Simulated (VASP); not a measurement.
# B3Pd (P-62m) in VASP: relaxation of cell and atoms with PBE

Aim: the relaxation of cell and atoms of B3Pd with PBE.

Program: VASP 6.6.1. These are calculated values, not measurements. Logs are shortened: lines on timing, memory, paths and dates and some standing lists are left out, and cuts for length are marked.

## Step 1: The cell of the first run

It takes space group P-62m (No. 189, hexagonal). The conventional cell has a = 3.675 Å, b = 3.675 Å, c = 3.562 Å, α = 90.00°, β = 90.00°, γ = 120.00°. B (site symmetry m2m) has 2 Pd at 1.66 to 2.01 Å and 4 B at 1.86 Å within 2.2 Å. Pd (site symmetry -62m) has 6 B at 1.66 to 2.01 Å within 2.2 Å.

The cell was generated, and may not be a known phase.

## Step 2: Relaxation of cell and atoms, PBE

Contents of INCAR:

```
SYSTEM = B3Pd
PREC = Accurate
ENCUT = 500
EDIFF = 1E-7
ISMEAR = 0
SIGMA = 0.2
LREAL = .False.
LASPH = .True.
NELM = 120
ALGO = Normal
ISIF = 3
LWAVE = .False.
LCHARG = .False.
GGA = PE
IBRION = 2
NSW = 36
EDIFFG = -0.08
GGA_COMPAT = .False.
NELMIN = 4
```

Contents of KPOINTS:

```
regular mesh
0
Gamma
  6 6 6
  0 0 0
```

Contents of POSCAR:

```
B3Pd
1.0
    3.6745402300      0.0000000000      0.0000000000
   -1.8372701100      3.1822451800      0.0000000000
    0.0000000000      0.0000000000      3.5616985500
B Pd
3 1
Direct
    0.4525814600      0.0000000000      0.0000000000
    0.0000000000      0.4525814600      0.0000000000
    0.5474185400      0.5474185400      0.0000000000
    0.0000000000      0.0000000000      0.0000000000
```

Potentials or basis: VASP PAW PBE potentials, release 64 (B, Pd).

On the command line:

```console
> cat potpaw_PBE.64/B/POTCAR potpaw_PBE.64/Pd/POTCAR > POTCAR
> mpirun -np 1 vasp_std > vasp.out
```

OUTCAR:

```text
SYSTEM = B3Pd
   PREC = Accurate
   ENCUT = 500
   EDIFF = 1E-7
   ISMEAR = 0
   LREAL = .False.
   LASPH = .True.
   NELM = 120
   ISIF = 3
   GGA = PE
   IBRION = 2
   NSW = 36
   EDIFFG = -0.08
   NELMIN = 4

 ion  position               nearest neighbor table
   1  0.453  0.000  0.000-   4 1.66   3 1.86   3 1.86   2 1.86   2 1.86   4 2.01
   2  0.000  0.453  0.000-   4 1.66   1 1.86   1 1.86   3 1.86   3 1.86   4 2.01
   3  0.547  0.547  0.000-   4 1.66   1 1.86   1 1.86   2 1.86   2 1.86   4 2.01
   4  0.000  0.000  0.000-   2 1.66   3 1.66   1 1.66   2 2.01   3 2.01   1 2.01

  LATTYP: Found a hexagonal cell.
 ALAT       =     3.6745402300
 C/A-ratio  =     0.9692909390

  Lattice vectors:

 A1 = (   3.6745402300,   0.0000000000,   0.0000000000)
 A2 = (  -1.8372701100,   3.1822451800,   0.0000000000)
 A3 = (   0.0000000000,   0.0000000000,   3.5616985500)

Analysis of symmetry for initial positions (statically):
=====================================================================
 Subroutine PRICEL returns:
 Original cell was already a primitive cell.

 Routine SETGRP: Setting up the symmetry group for a
 hexagonal supercell.

 Subroutine GETGRP returns: Found 12 space group operations
 (whereof 12 operations were pure point group operations)
 out of a pool of 24 trial point group operations.

The static configuration has the point symmetry D_3h.

Analysis of symmetry for dynamics (positions and initial velocities):
=====================================================================
 Subroutine PRICEL returns:
 Original cell was already a primitive cell.

 Routine SETGRP: Setting up the symmetry group for a
 hexagonal supercell.

 Subroutine GETGRP returns: Found 12 space group operations
 (whereof 12 operations were pure point group operations)
 out of a pool of 24 trial point group operations.

The dynamic configuration has the point symmetry D_3h.

 Subroutine INISYM returns: Found 12 space group operations
 (whereof 12 operations are pure point group operations),
 and found     1 'primitive' translations

----------------------------------------------------------------------------------------

                                     Primitive cell

  volume of cell :      41.6480

  direct lattice vectors                    reciprocal lattice vectors
     3.674540230  0.000000000  0.000000000     0.272142891  0.157121771  0.000000000
    -1.837270110  3.182245180  0.000000000     0.000000000  0.314243543  0.000000000
     0.000000000  0.000000000  3.561698550     0.000000000  0.000000000  0.280764918

  length of vectors
[... 90 lines left out ...]
   IBRION =      2    ionic relax: 0-MD 1-quasi-New 2-CG
   NFREE  =      1    steps in history (QN), initial steepest desc. (CG)
   ISIF   =      3    stress and relaxation
   ISYM   =      2    0-nonsym 1-usesym 2-fastsym
   POTIM  = 0.5000    time-step for ionic-motion
   TEBEG  =    0.0;   TEEND  =   0.0 temperature during run
   PSTRESS=    0.0 pullay stress
   NELECT =      19.0000    total number of electrons
   NUPDOWN=      -1.0000    fix difference up-down
   EMIN   =  10.00;   EMAX   =-10.00  energy-range for DOS
   EFERMI =   0.00;   METHOD = LEGACY
   ISMEAR =     0;   SIGMA  =   0.20  broadening in eV -4-tet -1-fermi 0-gaus
   EFERMI_NEDOS =   21; number of points for ismear=-14 and -15
   IALGO  =     38    algorithm
   IMIX   =      4    mixing-type and parameters
     AMIX     =   0.40;   BMIX     =  1.00
     AMIX_MAG =   1.60;   BMIX_MAG =  1.00
  volume/ion in A,a.u.               =      10.41        70.26
  Fermi-wavevector in a.u.,A,eV,Ry     =   1.260264  2.381553 21.609652  1.588265
  Thomas-Fermi vector in A             =   2.393782
   LORBIT       =      0    0 simple, 1 ext, 2 COOP (PROOUT), +10 PAW based schemes
   GGA     = PE    functional components
   LHFCALC =     F    Hartree Fock is set to
   AEXX    =    0.0000 exact exchange contribution
   IVDW    =     0    specifies the selected vdW correction
   LEPSILON=     F    determine dielectric tensor
   LRPA    =     F    only Hartree local field effects (RPA)
 conjugate gradient relaxation of ions
 non-spin polarized calculation
 Gauss-broadening in eV      SIGMA  =   0.20
  energy-cutoff  :      500.00
  volume of cell :       41.65
 maximum number of plane-waves:      1079
 NGX is ok and might be reduce to    28

--------------------------------------- Ionic step        1  -------------------------------------------

 number of electron      18.9999997 magnetization

 Free energy of the ion-electron system (eV)
  ---------------------------------------------------
  ext. energy  EPLUGINS =         0.00000000
  ---------------------------------------------------
  free energy    TOTEN  =       -16.80403116 eV

  energy without entropy =      -16.79876626  energy(sigma->0) =      -16.80139871

------------------------ aborting loop because EDIFF is reached ----------------------------------------

  FORCE on cell =-STRESS in cart. coord.  units (eV):
  Direction    XX          YY          ZZ          XY          YZ          ZX
  --------------------------------------------------------------------------------------
  -------------------------------------------------------------------------------------
  Total       36.4912043     36.4912042      2.1007213      0.0000001     -0.0000000      0.0000000
  in kB     1403.7991515   1403.7991458     80.8137408      0.0000022     -0.0000000      0.0000000
  external PRESSURE =     962.8040127 kB  Pullay stress =       0.0000000 kB
[... 479 lines left out ...]
      2      -4.1711      2.00000
      3      -2.7590      2.00000
      4      -2.0540      2.00000
      5      -1.5084      2.00000
      6      -0.9013      2.00000
      7      -0.6242      2.00000
      8       0.6717      2.00000
      9       0.9171      2.00000
     10       1.6482      2.00000
     11       3.3881      0.00000
     12       4.7079      0.00000
     13       4.9004      0.00000

 [... further k-points ...]

[... ionic steps 4 to 13 ...]

--------------------------------------- Ionic step       14  -------------------------------------------

 number of electron      18.9999996 magnetization

------------------------ aborting loop because EDIFF is reached ----------------------------------------
[... 464 lines left out ...]
--------------------------------------- Ionic step       16  -------------------------------------------

 number of electron      18.9999996 magnetization

 Free energy of the ion-electron system (eV)
  ---------------------------------------------------
  ext. energy  EPLUGINS =         0.00000000
  ---------------------------------------------------
  free energy    TOTEN  =       -22.26239671 eV

  energy without entropy =      -22.22690284  energy(sigma->0) =      -22.24464978

 E-fermi :   4.3195     XC(G=0):  -9.9477

 val. band max:        4.2713360868   @ k =   0.3333   0.1667   0.1667
 cond. band min:       4.3834351939   @ k =   0.3333   0.1667   0.3333
 fundamental gap:      0.1120991071
 Fermi energy:         4.3195301377
[... 415 lines left out ...]
  FREE ENERGIE OF THE ION-ELECTRON SYSTEM (eV)
  ---------------------------------------------------
  free  energy   TOTEN  =       -22.2623967078 eV

  energy  without entropy=      -22.2269028447  energy(sigma->0) =      -22.24464978

 reached required accuracy - stopping structural energy minimisation
```

Run time: 2.4 min. Hardware: 1 thread of Intel Xeon 8481C, shared host; peak memory 0.17 GiB.

Results:

| Quantity | Value |
| --- | --- |
| Free energy | -22.2624 eV |
| Relaxed volume | 13.59 Å³/atom |
| Relaxed cell | a = 4.071 Å, b = 4.071 Å, c = 3.787 Å, α = 90.00°, β = 90.00°, γ = 120.00° |
| Space group after relaxing (to 0.1 Å) | P6/mmm (No. 191) |
| Energy gained by relaxing | 1364.6 meV/atom |
| Ionic steps | 16 |
| Pressure after relaxing | -0.2 GPa |
| Largest force after relaxing | 0.070 eV/Å |
| Band gap on the k mesh | zero (an odd number of electrons rules out a gap without spin polarisation) |

Forces in eV/Å, atoms in the order of the input:
```
B    0.070  0.000  0.000
B   -0.035  0.060  0.000
B   -0.035 -0.060  0.000
Pd   0.000  0.000  0.000
```

Stress tensor (GPa, compression positive):
```
-0.54  0.00  0.00
 0.00 -0.54  0.00
 0.00  0.00  0.61
```

Step by step:
| step | energy change (eV) | largest force (eV/Å) | pressure (GPa) | volume (Å³) |
| --- | --- | --- | --- | --- |
| 1 | 0.0000 | 10.1198 | 96.28 | 41.65 |
| 2 | 1.8765 | 0.4972 | -17.70 | 88.56 |
| 3 | 0.2876 | 0.3189 | -20.83 | 78.25 |
| 4 | -1.6912 | 1.3343 | -24.50 | 69.28 |
| 5 | -5.1082 | 1.5158 | -9.62 | 54.54 |
| 6 | -5.1367 | 0.0939 | 20.64 | 47.86 |
| 7 | -5.3739 | 1.0508 | 1.28 | 51.43 |
| 8 | -5.3835 | 0.9068 | 3.95 | 50.83 |
| 9 | -5.3822 | 0.9551 | 3.06 | 51.02 |
| 10 | -5.4118 | 0.0355 | -4.63 | 53.01 |
| 11 | -5.4255 | 0.3437 | -2.05 | 52.27 |
| 12 | -5.4402 | 0.1678 | 1.59 | 51.72 |
| 13 | -5.4422 | 0.0315 | 0.63 | 51.86 |
| 14 | -5.4445 | 0.0354 | 0.54 | 52.11 |
| 15 | -5.4504 | 0.0469 | 0.28 | 52.86 |
| 16 | -5.4584 | 0.0697 | -0.15 | 54.37 |

Final structure:
```xyz
4
Lattice="4.0715 0.0000 0.0000 -2.0357 3.5260 0.0000 0.0000 0.0000 3.7872" Properties=species:S:1:pos:R:3 pbc="T T T"
B     2.0330    0.0000    3.7872
B     3.0550    1.7606    0.0000
B     1.0192    1.7654    0.0000
Pd    0.0000    0.0000    3.7872
```

Caveat: the volume moved by over 15 % at a fixed basis, so the end points are rough; an odd number of electrons without spin polarisation forces a metal; a magnetic or distorted state may lie lower; the relaxation stopped at a loose force limit of 0.08 eV/Å, so its end isn't a converged minimum.

The gap in the log of VASP goes by the Fermi energy; the results here count the filled bands.